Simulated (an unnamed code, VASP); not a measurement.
# Si: VASP beside the unnamed code

```
CELL_PARAMETERS angstrom
-3.32544 3.32544 1.92239
3.32544 -3.32544 1.92239
3.32544 3.32544 -1.92239
ATOMIC_POSITIONS crystal
Si 0.11501 0.11501 0.23002
Si 0.82120 0.82120 0.64240
Si 0.17880 0.82120 0.00000
Si 0.82120 0.17880 0.00000
```

Alike in both runs: task single point; functional r2SCAN; k mesh 10 × 10 × 10; occupations gaussian, width 0.03 eV; no spin polarisation.

```csv
,VASP,unnamed code
version,VASP 6.6.1,unnamed code
potentials or method,"VASP PAW PBE potentials, release 64 (Si)","scalar-relativistic, plane waves, PAW"
plane-wave cutoff (eV),520,500
valence electrons in the cell,16,16
```

```csv
,VASP,unnamed code,unnamed code less VASP
gap on the k mesh at the Fermi level (eV),none,none,-
pressure (GPa),10.7,10.9,+0.26
"traceless stress, the component that is largest in VASP (GPa)",-15.26,-15.33,-0.072
rms of the force components (eV/Å),3.361,3.379,+0.0186
```

VASP's potentials were made for PBE, not for r2SCAN. Atom by atom the forces differ by 0.020 eV/Å (rms over components). A gap of «none» marks a metal or a gap that the smearing closes. The functional is the same, so the differences come from potentials, cutoffs and numerics.

Cost of the runs:

- unnamed code: 48 s of wall time on 1 thread of an Intel Xeon Platinum 8259CL (Skylake/Cascade Lake), started by `dft run input.yaml --threads 1 --pin off --max-ram 2560MiB --backend cpu --events-out ev --progress --plain --runs-dir out`.

Each time is that of a single run on a host shared with other jobs, which can slow it. A time includes anything else that the run computed. The unnamed code was a development build.
